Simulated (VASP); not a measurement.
Set up this calculation in VASP 6.6.1, as the native input.

| Quantity | Value |
| --- | --- |
| Task | single point |
| Functional | PBE |
| Potentials or basis | VASP PAW PBE potentials, release 64 (Al, Lu, Ge_d) |
| Cutoff | 520 eV |
| k mesh | 4 × 4 × 2 |
| Occupations | methfessel-paxton, width 0.15 eV |
| Spin | no spin polarisation |
| Dipole correction | no |
| Further INCAR settings | ALGO = Normal; EDIFF = 1e-06; NBANDS = 36 |

The structure of LuAlGe2 lies in POSCAR:

```
LuAlGe2
1.0
    4.1411800000      0.0055300000     -0.0016220000
   -2.0658000000      3.5738880000      0.0003220000
   -0.0025800000     -0.0008990000      6.5732120000
Al Lu Ge
1 1 2
Direct
    0.6701283486      0.3681025693      0.3561344772
    0.9880082731      0.9906552990      0.9908464170
    0.3259889668      0.6752577804      0.2540569696
    0.6710963247      0.3169796140      0.7539501922
```

The input as run:

INCAR

```
SYSTEM = LuAlGe2
PREC     = Accurate       ! precision mode
ENCUT    = 520            ! plane-wave cutoff, eV
EDIFF    = 1E-6           ! SCF threshold, eV
ISMEAR   = 1              ! smearing method
SIGMA    = 0.15           ! smearing width, eV
LREAL    = .FALSE.        ! projectors in reciprocal space
LASPH    = .TRUE.         ! aspherical terms in the spheres
NELM     = 120            ! most SCF steps
ALGO     = Normal         ! electronic algorithm
ISIF     = 2              ! what is computed and relaxed
LWAVE    = .FALSE.        ! write WAVECAR
LCHARG   = .FALSE.        ! write CHGCAR
GGA      = PE             ! functional
NBANDS   = 36             ! bands
GGA_COMPAT= .FALSE.
```

KPOINTS

```
Automatic mesh
0
G
  4 4 2
  0 0 0
```

Potentials or basis: VASP PAW PBE potentials, release 64 (Al, Lu, Ge_d).

Run with:

```sh
$ cat potpaw_PBE.64/Al/POTCAR potpaw_PBE.64/Lu/POTCAR potpaw_PBE.64/Ge_d/POTCAR > POTCAR
$ mpirun -np 1 vasp_std > vasp.out
```

Results of the run:

* Pressure: -0.1 GPa
* Largest force: 1.236 eV/Å
* Band gap on the k mesh: zero (bands 28 and 29 overlap by 1.69 eV)

Caveat: the k points lie up to 0.48 Å⁻¹ apart, too coarse for converged energies and pressures of a metal; spin-orbit coupling is left out, which moves the levels of the heavy elements; forces of over 1 eV/Å act on the atoms, so gaps and moduli don't describe the material at rest.

Wall time 54 s on 1 thread of Intel(R) Xeon(R) Processor (Emerald Rapids) (shared host), peak memory 0.27 GiB.
